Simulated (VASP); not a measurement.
A run of VASP 6.6.1:

INCAR

```
ALGO     = Normal         # electronic algorithm
DIPOL    = 0.5 0.5 0.689
EDIFF    = 1E-6           # SCF threshold, eV
ENCUT    = 520            # plane-wave cutoff, eV
GGA      = PE             # functional
GGA_COMPAT= F            
IDIPOL   = 3            
ISIF     = 2              # what is computed and relaxed
ISMEAR   = 1              # smearing method
LASPH    = T              # aspherical terms in the spheres
LCHARG   = F              # write CHGCAR
LDIPOL   = T            
LREAL    = F              # projectors in reciprocal space
LWAVE    = F              # write WAVECAR
NBANDS   = 18             # bands
NELM     = 120            # most SCF steps
NELMDL   = -8           
PREC     = Accurate       # precision mode
SIGMA    = 0.1            # smearing width, eV
```

File KPOINTS:

```
k-points
0
Gamma
  12 6 1
```

File POSCAR:

```
Mg
1.0
    3.0902090994      0.0000000000      0.0000000000
    0.0000000000      5.8865950384      0.0000000000
    0.0000000000      0.0000000000     31.9812074018
Mg
8
Direct
    0.0000000000      0.9790353621      0.5653457328
    0.5000000000      0.4683719003      0.5645904778
    0.0000000000      0.6600380833      0.6474516146
    0.5000000000      0.1570010258      0.6499078814
    0.0000000000      0.9711053314      0.7296013567
    0.5000000000      0.4733311999      0.7299650452
    0.0000000000      0.6534839033      0.8123383958
    0.5000000000      0.1509479430      0.8119154806
```

Potentials or basis: VASP PAW PBE potentials, release 64 (Mg).

The run is started by

```console
$ cat potpaw_PBE.64/Mg/POTCAR > POTCAR
$ mpirun -np 1 vasp_std > vasp.out
```

Hardware: 1 thread of Intel(R) Xeon(R) Processor (Emerald Rapids) (shared host).

Task: How long does it take, and how much memory?

Result: It took 10 min on 1 thread of Intel(R) Xeon(R) Processor (Emerald Rapids) (shared host), peak memory 0.68 GiB. Counts: scf iterations 26, k points 28.
